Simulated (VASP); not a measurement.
Wanted: the native input for a VASP 6.6.1 run.

```
Task                   : single point
Functional             : PBE
Dispersion             : D3(BJ)
Potentials or basis    : VASP PAW PBE potentials, release 64 (B, As)
Cutoff                 : 420 eV
k mesh                 : 9 × 9 × 1
Occupations            : gaussian, width 0.05 eV
Spin                   : no spin polarisation
Dipole correction      : yes
Further INCAR settings : ALGO = Normal; EDIFF = 1e-06; NBANDS = 11; NELMDL = -8
```

The structure of BAs lies in POSCAR:

```
BAs
1.0
    3.3752581598      0.0000000000      0.0000000000
   -1.6876290799      2.9230593107      0.0000000000
    0.0000000000      0.0000000000     17.3000000000
B As
1 1
Direct
    0.3333333333      0.6666666667      0.2312138728
    0.6666666667      0.3333333333      0.2312138728
```

These files were run (other wordings do the same):

INCAR

```
ALGO = Normal
DIPOL = 0.5 0.5 0.231
EDIFF = 1E-6
ENCUT = 420
GGA = PE
GGA_COMPAT = F
IDIPOL = 3
ISIF = 2
ISMEAR = 0
IVDW = 12
LASPH = T
LCHARG = F
LDIPOL = T
LREAL = F
LWAVE = F
NBANDS = 11
NELM = 120
NELMDL = -8
PREC = Accurate
SIGMA = 0.05
```

KPOINTS

```
k-points
0
Gamma
  9 9 1
```

Potentials or basis: VASP PAW PBE potentials, release 64 (B, As).

Run with:

```sh
$ cat potpaw_PBE.64/B/POTCAR potpaw_PBE.64/As/POTCAR > POTCAR
$ mpirun -np 1 vasp_std > vasp.out
```

Results of the run:

The band gap on the k mesh is 0.74 eV, direct and the dispersion energy per atom is -0.131 eV.

Run time: 28 s on 1 thread of Intel(R) Xeon(R) Platinum 8488C (Sapphire Rapids) (shared host), peak memory 0.24 GiB.
